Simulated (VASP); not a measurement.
**Fe: single point with LDA**

Fe:

```
Fe
1.0
     0.00000    2.37721    2.37721
     2.37721    0.00000    2.37721
     2.37721    2.37721    0.00000
Fe
2
Direct
  0.12500 0.12500 0.12500
  0.87500 0.87500 0.87500
```

This isn't the form of Fe at room conditions, which is bcc.

- Program: VASP 6.6.1
- Task: single point
- Functional: LDA
- Potentials or basis: VASP PAW LDA potentials, release 64 (Fe_sv)
- Cutoff: 690 eV
- k mesh: 13 × 13 × 13
- Occupations: fermi-dirac, width 0.05 eV
- Spin: collinear spin, antiferromagnetic start
- Starting moments: [2.5, -2.5] μB
- Dipole correction: no
- Further INCAR settings: ALGO = Normal; EDIFF = 1e-06; NBANDS = 27

The pressure is -0.9 GPa and the band gap on the k mesh is zero (filled and empty bands overlap). The net moment is 0.00 μB per cell and the valence electrons inside the program's atomic spheres are Fe 13.98.

Levels at points of the mesh, in eV from the Fermi level:
Spin up:
| k point | band 14 | band 15 | band 16 | band 17 | band 18 | band 19 |
| --- | --- | --- | --- | --- | --- | --- |
| (0.00, 0.00, 0.00) | -2.65 | -0.43 | -0.43 | -0.43 | 1.41 | 1.41 |
Spin down:
```
           k point  band 13  band 14  band 15  band 16  band 17  band 18  band 19  band 20
(0.00, 0.00, 0.00)    -2.65    -2.65    -0.43    -0.43    -0.43     1.41     1.41    15.04
```

Run time: 7.3 min on 1 thread of AMD EPYC 7571 (shared host), peak memory 0.2 GiB.

Caveat: the moments typed at the start vanished in this run.
